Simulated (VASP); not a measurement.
# Hf (Im-3m) in VASP: a series of runs

The runs below take Hf through single point, with PBEsol.

All numbers are computed with VASP 6.6.1; they aren't measurements. Logs are shortened: lines on timing, memory, paths and dates and some standing lists are left out, and cuts for length are marked.

**1. The cell of the first run**

Symmetry: Im-3m, No. 229, cubic system. Conventional cell: a = 3.610 Å, b = 3.610 Å, c = 3.610 Å, α = 90.00°, β = 90.00°, γ = 90.00°. Within 4.1 Å of Hf (site symmetry m-3m) lie 14 Hf at 3.13 to 3.61 Å.

This isn't the form of Hf at room conditions, which is hcp.

**2. Single point, PBEsol, collinear spin**

INCAR reads:

```
SYSTEM = Hf
PREC = Accurate ; ENCUT = 500
EDIFF = 1E-6 ; ISMEAR = -1
SIGMA = 0.05 ; LREAL = .FALSE.
LASPH = .TRUE. ; NELM = 200
ALGO = Normal ; ISIF = 2
LWAVE = .FALSE. ; LCHARG = .FALSE.
ISPIN = 2 ; MAGMOM = 0.6
LORBIT = 11 ; NUPDOWN = 0.6
LMAXMIX = 4 ; GGA = PS
NBANDS = 15 ; GGA_COMPAT = .FALSE.
```

KPOINTS reads:

```
regular mesh
0
G
  13 13 13
  0 0 0
```

POSCAR reads:

```
Hf
1.0
   -1.8050000000      1.8050000000      1.8050000000
    1.8050000000     -1.8050000000      1.8050000000
    1.8050000000      1.8050000000     -1.8050000000
Hf
1
Direct
    0.0000000000      0.0000000000      0.0000000000
```

Potentials or basis: VASP PAW PBE potentials, release 64 (Hf_pv).

On the command line:

```
$ cat potpaw_PBE.64/Hf_pv/POTCAR > POTCAR
$ mpirun -np 1 vasp_std > vasp.out
```

OUTCAR:

```text
SYSTEM = Hf
   PREC = Accurate
   ENCUT = 500
   EDIFF = 1E-6
   ISMEAR = -1
   LREAL = .FALSE.
   LASPH = .TRUE.
   NELM = 200
   ISIF = 2
   ISPIN = 2
   LORBIT = 11
   NUPDOWN = 0.6
   GGA = PS

 ion  position               nearest neighbor table
   1  0.000  0.000  0.000-

  LATTYP: Found a body centered cubic cell.
 ALAT       =     3.6100000000

  Lattice vectors:

 A1 = (  -1.8050000000,   1.8050000000,   1.8050000000)
 A2 = (   1.8050000000,  -1.8050000000,   1.8050000000)
 A3 = (   1.8050000000,   1.8050000000,  -1.8050000000)

Analysis of symmetry for initial positions (statically):
=====================================================================
 Subroutine PRICEL returns:
 Original cell was already a primitive cell.

 Routine SETGRP: Setting up the symmetry group for a
 body centered cubic supercell.

 Subroutine GETGRP returns: Found 48 space group operations
 (whereof 48 operations were pure point group operations)
 out of a pool of 48 trial point group operations.

The static configuration has the point symmetry O_h .

Analysis of symmetry for dynamics (positions and initial velocities):
=====================================================================
 Subroutine PRICEL returns:
 Original cell was already a primitive cell.

 Routine SETGRP: Setting up the symmetry group for a
 body centered cubic supercell.

 Subroutine GETGRP returns: Found 48 space group operations
 (whereof 48 operations were pure point group operations)
 out of a pool of 48 trial point group operations.

The dynamic configuration has the point symmetry O_h .

Analysis of structural, dynamic, and magnetic symmetry:
=====================================================================
 Subroutine PRICEL returns:
 Original cell was already a primitive cell.

 Routine SETGRP: Setting up the symmetry group for a
 body centered cubic supercell.

 Subroutine GETGRP returns: Found 48 space group operations
 (whereof 48 operations were pure point group operations)
 out of a pool of 48 trial point group operations.

The overall configuration has the point symmetry O_h .

 Subroutine INISYM returns: Found 48 space group operations
 (whereof 48 operations are pure point group operations),
 and found     1 'primitive' translations

----------------------------------------------------------------------------------------

                                     Primitive cell

  volume of cell :      23.5229

  direct lattice vectors                    reciprocal lattice vectors
    -1.805000000  1.805000000  1.805000000     0.000000000  0.277008310  0.277008310
[... 125 lines left out ...]
  ext. energy  EPLUGINS =         0.00000000
  ---------------------------------------------------
  free energy    TOTEN  =       -10.24776616 eV

  energy without entropy =      -10.23026929  energy(sigma->0) =      -10.23901773

 E-fermi :   4.0262     XC(G=0): -11.1561

 val. band max:        4.1649892041   @ k =   0.1538   0.0769   0.0769
 cond. band min:       4.0451194152   @ k =   0.2308   0.1538   0.0769
 fundamental gap:     -0.1198697889
 Fermi energy:         4.1669949893

 spin component 1

 k-point     1 :       0.0000    0.0000    0.0000
  band No.  band energies     occupation
      1     -25.9788      1.00000
      2     -25.9788      1.00000
      3     -25.9788      1.00000
      4      -3.0151      1.00000
      5       5.3538      0.00000
      6       5.3538      0.00000
      7       5.3538      0.00000
      8       8.0838      0.00000
      9       8.0838      0.00000
     10      16.9325      0.00000
     11      16.9325      0.00000
     12      16.9325      0.00000
     13      17.0607      0.00000
     14      26.0507      0.00000
[... 403 lines left out ...]
      4      -0.0245      1.00000
      5       3.7731      0.99962
      6       3.8641      0.99767
      7       7.8993      0.00000
      8       8.4253      0.00000
      9       9.1079      0.00000
     10      15.9077      0.00000
     11      16.4689      0.00000
     12      17.0883      0.00000
     13      18.9898      0.00000
     14      20.3919      0.00000
     15      25.6302      0.00000

 [... further k-points ...]

 spin component 2

 k-point     1 :       0.0000    0.0000    0.0000
  band No.  band energies     occupation
      1     -25.8052      1.00000
      2     -25.8052      1.00000
      3     -25.8052      1.00000
      4      -2.5465      1.00000
      5       5.7674      0.00000
      6       5.7674      0.00000
      7       5.7674      0.00000
      8       8.3269      0.00000
      9       8.3269      0.00000
     10      17.2210      0.00000
     11      17.4297      0.00000
     12      17.4297      0.00000
     13      17.4297      0.00000
     14      26.4236      0.00000
[... 403 lines left out ...]
      4       0.4334      1.00000
      5       4.2015      0.02917
      6       4.2782      0.00643
      7       8.1892      0.00000
      8       8.6830      0.00000
      9       9.4803      0.00000
     10      16.2823      0.00000
     11      16.8754      0.00000
     12      17.2537      0.00000
     13      19.3874      0.00000
     14      20.8630      0.00000
     15      26.0679      0.00000

 [... further k-points ...]

------------------------ aborting loop because EDIFF is reached ----------------------------------------

  FORCE on cell =-STRESS in cart. coord.  units (eV):
  Direction    XX          YY          ZZ          XY          YZ          ZX
  --------------------------------------------------------------------------------------
  -------------------------------------------------------------------------------------
  Total       -1.2735367     -1.2735367     -1.2735367      0.0000000      0.0000000     -0.0000000
  in kB      -86.7422011    -86.7422011    -86.7422011      0.0000000      0.0000000     -0.0000000
  external PRESSURE =     -86.7422011 kB  Pullay stress =       0.0000000 kB

 VOLUME and BASIS-vectors are now :
 -----------------------------------------------------------------------------
  energy-cutoff  :      500.00
  volume of cell :       23.52
      direct lattice vectors                 reciprocal lattice vectors
    -1.805000000  1.805000000  1.805000000     0.000000000  0.277008310  0.277008310
     1.805000000 -1.805000000  1.805000000     0.277008310  0.000000000  0.277008310
     1.805000000  1.805000000 -1.805000000     0.277008310  0.277008310  0.000000000

 POSITION                                       TOTAL-FORCE (eV/Angst)
 -----------------------------------------------------------------------------------
      0.00000      0.00000      0.00000         0.000000      0.000000      0.000000
 -----------------------------------------------------------------------------------
    total drift:                               -0.000000      0.000000      0.000000

  FREE ENERGIE OF THE ION-ELECTRON SYSTEM (eV)
  ---------------------------------------------------
  free  energy   TOTEN  =       -10.2477661606 eV

  energy  without entropy=      -10.2302692918  energy(sigma->0) =      -10.23901773

 total charge

# of ion       s       p       d       tot
------------------------------------------
    1        0.373   6.349   1.524   8.247

 magnetization (x)

# of ion       s       p       d       tot
------------------------------------------
    1        0.004   0.099   0.295   0.398
```

OSZICAR:

```text
N       E                     dE             d eps       ncg     rms          rms(c)
DAV:   1     0.201137186730E+02    0.20114E+02   -0.48451E+03  5104   0.561E+02
DAV:   2    -0.100359118785E+02   -0.30150E+02   -0.28829E+02  6433   0.147E+02
DAV:   3    -0.106333483881E+02   -0.59744E+00   -0.59407E+00  5803   0.139E+01
DAV:   4    -0.106349365901E+02   -0.15882E-02   -0.15882E-02  6153   0.906E-01
DAV:   5    -0.106349425485E+02   -0.59584E-05   -0.59583E-05  5796   0.491E-02    0.455E+01
DAV:   6    -0.103461047947E+02    0.28884E+00   -0.19537E-01  5411   0.269E+00    0.260E+01
DAV:   7    -0.102474244428E+02    0.98680E-01   -0.14502E-01  5740   0.241E+00    0.105E+01
DAV:   8    -0.102496540254E+02   -0.22296E-02   -0.10240E-02  5684   0.677E-01    0.106E+00
DAV:   9    -0.102474537841E+02    0.22002E-02   -0.37499E-03  5320   0.357E-01    0.465E-01
DAV:  10    -0.102477521100E+02   -0.29833E-03   -0.77843E-04  5614   0.175E-01    0.236E-01
DAV:  11    -0.102477645595E+02   -0.12449E-04   -0.44945E-05  5390   0.407E-02    0.250E-02
DAV:  12    -0.102477658511E+02   -0.12916E-05   -0.29651E-06  5698   0.110E-02    0.271E-02
DAV:  13    -0.102477661606E+02   -0.30952E-06   -0.15996E-07  2695   0.276E-03
   1 F= -.10247766E+02 E0= -.10239018E+02  d E =-.174969E-01  mag=     0.6000
```

stdout:

```text
POSCAR found type information on POSCAR Hf
 POSCAR found :  1 types and       1 ions
 scaLAPACK will be used
 -----------------------------------------------------------------------------
|                                                                             |
|                                                                             |
|     You enforced a specific xc type in the INCAR file but a different       |
|     I HOPE YOU KNOW WHAT YOU ARE DOING!                                     |
|                                                                             |
 -----------------------------------------------------------------------------

 LDA part: xc-table for (Slater+PW92), standard interpolation
 POSCAR, INCAR and KPOINTS ok, starting setup
 FFT: planning ... GRIDC
 FFT: planning ... GRID_SOFT
 FFT: planning ... GRID
 WAVECAR not read
 entering main loop
```

It took 32 s on 1 thread of Intel Xeon 8481C, shared host; peak memory 0.17 GiB.

Results:

```
Free energy                                           : -10.2478 eV
Pressure                                              : -8.7 GPa
Net moment                                            : 0.60 μB per cell
Site moments                                          : Hf +0.40 μB
Valence electrons inside the program's atomic spheres : Hf 8.25
```

Caveat: the cell stands under tension; the PAW data sets were made with another functional, which shifts forces and pressure a little; spin-orbit coupling is left out, which moves the levels of the heavy elements; the total moment is fixed, so each spin has its own Fermi level and the state may be an excited one.

**3. Single point, PBEsol, collinear spin, zero start**

INCAR reads:

```
PREC = Accurate ; ENCUT = 500
EDIFF = 1E-6 ; ISMEAR = -1
SIGMA = 0.05 ; LREAL = F
LASPH = T ; NELM = 200
ALGO = Normal ; ISIF = 2
LWAVE = F ; LCHARG = F
ISPIN = 2 ; MAGMOM = 0
LORBIT = 11 ; NUPDOWN = 0.0
LMAXMIX = 4 ; GGA = PS
NBANDS = 15 ; GGA_COMPAT = F
```

KPOINTS reads:

```
regular mesh
0
Gamma
  13 13 13
```

POSCAR is that of step 2.

Potentials or basis: VASP PAW PBE potentials, release 64 (Hf_pv).

On the command line:

```
$ cat potpaw_PBE.64/Hf_pv/POTCAR > POTCAR
$ mpirun -np 1 vasp_std > vasp.out
```

It took 41 s on 1 thread of Intel Xeon 8481C, shared host; peak memory 0.17 GiB.

Results (log left out):

```
Free energy                                           : -10.2688 eV
Pressure                                              : -9.3 GPa
Net moment                                            : 0.00 μB per cell
Valence electrons inside the program's atomic spheres : Hf 8.25
```

Caveat: the cell stands under tension; the PAW data sets were made with another functional, which shifts forces and pressure a little; spin-orbit coupling is left out, which moves the levels of the heavy elements; the total moment is fixed, so each spin has its own Fermi level.
